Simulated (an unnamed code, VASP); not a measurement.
## One calculation of Ni, two programs

```
Ni
1.0
    -1.40076    1.40076    1.40076
     1.40076   -1.40076    1.40076
     1.40076    1.40076   -1.40076
Ni
1
Cartesian
  0.0000 0.0000 0.0000
```

Alike in both runs: task single point; functional PBE; k mesh 20 × 20 × 20; occupations gaussian, width 0.05 eV; non-collinear spin, spin-orbit coupling.

|  | VASP | unnamed code |
| --- | --- | --- |
| version | VASP 6.6.1 | unnamed code |
| potentials or method | VASP PAW PBE potentials, release 64 (Ni) | plane waves, PAW |
| plane-wave cutoff (eV) | 600 | 420 |
| valence electrons in the cell | 10 | 18 |

|  | VASP | unnamed code | unnamed code less VASP |
| --- | --- | --- | --- |
| pressure (GPa) | -0.2 | 0.0 | +0.17 |
| net moment per atom (μB) | 0.57 | 0.58 | +0.005 |

The functional is the same, so the differences come from potentials, cutoffs and numerics. VASP's potentials hold 10 valence electrons a cell and the unnamed code's 18, so a difference there can come from the potentials and not from the codes. The unnamed code's warnings: stress scf threshold loose.
